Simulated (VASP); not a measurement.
# F4Si in VASP: single point with r2SCAN

Aim: the single point of F4Si with r2SCAN.

Program: VASP 6.6.1. These are calculated values, not measurements. Logs are shortened: lines on timing, memory, paths and dates and some standing lists are left out, and cuts for length are marked.

### Step 1. The cell of the first run

The cell holds a molecule in a box, 5 atoms: a = 15.000 Å, b = 15.500 Å, c = 16.000 Å, α = 90.00°, β = 90.00°, γ = 90.00°.

### Step 2. Single point, r2SCAN

The input, POSCAR:

```
SiF4
1.0
   15.0000000000      0.0000000000      0.0000000000
    0.0000000000     15.5000000000      0.0000000000
    0.0000000000      0.0000000000     16.0000000000
F Si
4 1
Direct
    0.5009571174      0.4984209235      0.4025405980
    0.5977036344      0.4999628396      0.5333325272
    0.4511854720      0.5829508119      0.5308177551
    0.4501561678      0.4186647459      0.5333089437
    0.4999976084      0.5000006792      0.5000001761
```

The input, INCAR.step1:

```
PREC = Accurate
ENCUT = 910
ISMEAR = 0
SIGMA = 0.005
LREAL = F
LASPH = T
NELM = 120
ISYM = 0
NBANDS = 24
GGA = PE
ALGO = Normal
EDIFF = 1E-5
LWAVE = T
LCHARG = F
GGA_COMPAT = F
NELMDL = -8
```

The input, INCAR.step2:

```
PREC = Accurate
ENCUT = 910
EDIFF = 1E-6
ISMEAR = 0
SIGMA = 0.005
LREAL = F
LASPH = T
NELM = 120
ALGO = Normal
ISIF = 2
LWAVE = F
LCHARG = F
METAGGA = R2SCAN
LMIXTAU = T
ISYM = 0
NBANDS = 24
ISTART = 1
GGA_COMPAT = F
```

The input, KPOINTS:

```
Automatic mesh
0
Gamma
  1 1 1
```

Potentials or basis: VASP PAW PBE potentials, release 64 (F_h, Si).

Run with:

```bash
$ cat potpaw_PBE.64/F_h/POTCAR potpaw_PBE.64/Si/POTCAR > POTCAR
$ cp INCAR.step1 INCAR
$ mpirun -np 1 vasp_gam > vasp.out
$ cp INCAR.step2 INCAR
$ mpirun -np 1 vasp_gam > vasp.out
```

OUTCAR:

```text
PREC = Accurate
   ENCUT = 910
   EDIFF = 1E-6
   ISMEAR = 0
   LREAL = F
   LASPH = T
   NELM = 120
   ISIF = 2
   METAGGA = R2SCAN
   ISYM = 0
   ISTART = 1

 ion  position               nearest neighbor table
   1  0.501  0.498  0.403-   5 1.56
   2  0.598  0.500  0.533-   5 1.56
   3  0.451  0.583  0.531-   5 1.56
   4  0.450  0.419  0.533-   5 1.56
   5  0.500  0.500  0.500-   3 1.56   4 1.56   2 1.56   1 1.56

IMPORTANT INFORMATION: All symmetrisations will be switched off!
NOSYMM: (Re-)initialisation of all symmetry stuff for point group C_1.

----------------------------------------------------------------------------------------

                                     Primitive cell

  volume of cell :    3720.0000

  direct lattice vectors                    reciprocal lattice vectors
    15.000000000  0.000000000  0.000000000     0.066666667  0.000000000  0.000000000
     0.000000000 15.500000000  0.000000000     0.000000000  0.064516129  0.000000000
     0.000000000  0.000000000 16.000000000     0.000000000  0.000000000  0.062500000

  length of vectors
    15.000000000 15.500000000 16.000000000     0.066666667  0.064516129  0.062500000

  position of ions in fractional coordinates (direct lattice)
     0.500957117  0.498420923  0.402540598
     0.597703634  0.499962840  0.533332527
     0.451185472  0.582950812  0.530817755
     0.450156168  0.418664746  0.533308944
     0.499997608  0.500000679  0.500000176

  ion indices of the primitive-cell ions
   primitive index   ion index
                 1           1
                 2           2
                 3           3
                 4           4
                 5           5

----------------------------------------------------------------------------------------

 KPOINTS: Automatic mesh

Automatic generation of k-mesh.
 Grid dimensions read from file:
 generate k-points for:    1    1    1

 Generating k-lattice:

  Cartesian coordinates                     Fractional coordinates (reciprocal lattice)
     0.066666667  0.000000000  0.000000000     1.000000000  0.000000000  0.000000000
     0.000000000  0.064516129  0.000000000     0.000000000  1.000000000  0.000000000
     0.000000000  0.000000000  0.062500000     0.000000000  0.000000000  1.000000000

  Length of vectors
     0.066666667  0.064516129  0.062500000

  Shift w.r.t. Gamma in fractional coordinates (k-lattice)
     0.000000000  0.000000000  0.000000000

 Subroutine IBZKPT returns following result:
 ===========================================

 Found      1 irreducible k-points:

 Following reciprocal coordinates:
            Coordinates               Weight
  0.000000  0.000000  0.000000      1.000000
   k-points           NKPTS =      1   k-points in BZ     NKDIM =      1   number of bands    NBANDS=     24
   number of dos      NEDOS =    301   number of ions     NIONS =      5
   total plane-waves  NPLWV = ******
   dimension x,y,z NGX =   150 NGY =  160 NGZ =  160
   dimension x,y,z NGXF=   300 NGYF=  320 NGZF=  320
   ions per type =               4   1
   NGX,Y,Z   is equivalent  to a cutoff of  16.62, 17.16, 16.62 a.u.
   NGXF,Y,Z  is equivalent  to a cutoff of  33.25, 34.32, 33.25 a.u.
 SYSTEM =  unknown system
   PREC   = accura    normal or accurate (medium, high low for compatibility)
   ISTART =      1    job   : 0-new  1-cont  2-samecut
   ICHARG =      0    charge: 1-file 2-atom 10-const
   ISPIN  =      1    spin polarized calculation?
   LNONCOLLINEAR =      F non collinear calculations
   LSORBIT =      F    spin-orbit coupling
   LASPH  =      T    aspherical Exc in radial PAW
   ENCUT  =  910.0 eV  66.88 Ry    8.18 a.u.  36.90 38.12 39.35*2*pi/ulx,y,z
   NELM   =    120;   NELMIN=  2; NELMDL=  0     # of ELM steps
   EDIFF  = 0.1E-05   stopping-criterion for ELM
   LREAL  =      F    real-space projection
   EDIFFG = 0.1E-04   stopping-criterion for IOM
   NSW    =      0    number of steps for IOM
   IBRION =     -1    ionic relax: 0-MD 1-quasi-New 2-CG
   NFREE  =      0    steps in history (QN), initial steepest desc. (CG)
   ISIF   =      2    stress and relaxation
   ISYM   =      0    0-nonsym 1-usesym 2-fastsym
   POTIM  = 0.5000    time-step for ionic-motion
   TEBEG  =    0.0;   TEEND  =   0.0 temperature during run
   PSTRESS=    0.0 pullay stress
   NELECT =      32.0000    total number of electrons
   NUPDOWN=      -1.0000    fix difference up-down
   EMIN   =  10.00;   EMAX   =-10.00  energy-range for DOS
   EFERMI =   0.00;   METHOD = LEGACY
   ISMEAR =     0;   SIGMA  =   0.01  broadening in eV -4-tet -1-fermi 0-gaus
   EFERMI_NEDOS =   21; number of points for ismear=-14 and -15
   IALGO  =     38    algorithm
   IMIX   =      4    mixing-type and parameters
     AMIX     =   0.40;   BMIX     =  1.00
     AMIX_MAG =   1.60;   BMIX_MAG =  1.00
  volume/ion in A,a.u.               =     744.00      5020.76
  Fermi-wavevector in a.u.,A,eV,Ry     =   0.335437  0.633883  1.530897  0.112518
  Thomas-Fermi vector in A             =   1.234978
   LORBIT       =      0    0 simple, 1 ext, 2 COOP (PROOUT), +10 PAW based schemes
   METAGGA = R2SCAN    functional components
   LHFCALC =     F    Hartree Fock is set to
   AEXX    =    0.0000 exact exchange contribution
   IVDW    =     0    specifies the selected vdW correction
   LEPSILON=     F    determine dielectric tensor
   LRPA    =     F    only Hartree local field effects (RPA)
 non-spin polarized calculation
 Gauss-broadening in eV      SIGMA  =   0.01
  energy-cutoff  :      910.00
  volume of cell :     3720.00
 maximum number of plane-waves:    115862
 NGX is ok and might be reduce to   150
   NGX = 73   NGY = 77   NGZ = 79

 number of electron      32.0000001 magnetization

 Free energy of the ion-electron system (eV)
  ---------------------------------------------------
  ext. energy  EPLUGINS =         0.00000000
  ---------------------------------------------------
  free energy    TOTEN  =       -37.83843373 eV

  energy without entropy =      -37.83843373  energy(sigma->0) =      -37.83843373

 E-fermi : -11.0217     XC(G=0):  -0.2182

 val. band max:      -11.0529525301   @ k =   0.0000   0.0000   0.0000
 cond. band min:      -0.4554817998   @ k =   0.0000   0.0000   0.0000
 fundamental gap:     10.5974707303
 Fermi energy:       -11.0217188275

 k-point     1 :       0.0000    0.0000    0.0000
  band No.  band energies     occupation
      1     -33.2767      2.00000
      2     -32.3522      2.00000
      3     -32.3519      2.00000
      4     -32.3518      2.00000
      5     -15.5334      2.00000
      6     -13.6935      2.00000
      7     -13.6933      2.00000
      8     -13.6931      2.00000
      9     -12.2434      2.00000
     10     -12.2432      2.00000
     11     -12.0357      2.00000
     12     -12.0357      2.00000
     13     -12.0356      2.00000
     14     -11.0532      2.00000
     15     -11.0531      2.00000
     16     -11.0530      2.00000
     17      -0.4555      0.00000
     18       0.2633      0.00000
     19       0.6508      0.00000
     20       0.6848      0.00000
     21       0.7190      0.00000
     22       0.7279      0.00000
     23       0.7712      0.00000
     24       1.0409      0.00000

------------------------ aborting loop because EDIFF is reached ----------------------------------------

  FORCE on cell =-STRESS in cart. coord.  units (eV):
  Direction    XX          YY          ZZ          XY          YZ          ZX
  --------------------------------------------------------------------------------------
  -------------------------------------------------------------------------------------
  Total       -0.1483553     -0.1476259     -0.1456622     -0.0000788      0.0002671      0.0007407
  in kB       -0.0638956     -0.0635814     -0.0627357     -0.0000339      0.0001150      0.0003190
  external PRESSURE =      -0.0634042 kB  Pullay stress =       0.0000000 kB

 VOLUME and BASIS-vectors are now :
 -----------------------------------------------------------------------------
  energy-cutoff  :      910.00
  volume of cell :     3720.00
      direct lattice vectors                 reciprocal lattice vectors
    15.000000000  0.000000000  0.000000000     0.066666667  0.000000000  0.000000000
     0.000000000 15.500000000  0.000000000     0.000000000  0.064516129  0.000000000
     0.000000000  0.000000000 16.000000000     0.000000000  0.000000000  0.062500000

 POSITION                                       TOTAL-FORCE (eV/Angst)
 -----------------------------------------------------------------------------------
      7.51436      7.72552      6.44065         0.000029     -0.001072     -0.084426
      8.96555      7.74942      8.53332         0.079304      0.000281      0.029467
      6.76778      9.03574      8.49308        -0.040066      0.069689      0.026974
      6.75234      6.48930      8.53294        -0.040278     -0.068554      0.028519
      7.49996      7.75001      8.00000         0.001012     -0.000344     -0.000534
 -----------------------------------------------------------------------------------
    total drift:                               -0.003121     -0.000689      0.005561

  FREE ENERGIE OF THE ION-ELECTRON SYSTEM (eV)
  ---------------------------------------------------
  free  energy   TOTEN  =       -37.8384337276 eV

  energy  without entropy=      -37.8384337276  energy(sigma->0) =      -37.83843373
```

Run time: 32 min. Hardware: 1 thread of AMD EPYC 7R13 (Zen 3), shared host; peak memory 6.5 GiB.

What came out:

| Quantity | Value |
| --- | --- |
| Free energy | -37.8384 eV |
| Largest force | 0.085 eV/Å |
| Gap between the frontier levels | 10.60 eV |

Forces in eV/Å, atoms in the order of the input:
```
F    0.000 -0.001 -0.084
F    0.079  0.000  0.029
F   -0.040  0.070  0.027
F   -0.040 -0.069  0.029
Si   0.001  0.000 -0.001
```

Caveat: the cutoff is under 1.25 times the usual one of these potentials, so pressure, stress and relaxed cells hold a basis-set (Pulay) error; the PAW data sets were made with another functional, which shifts forces and pressure a little.
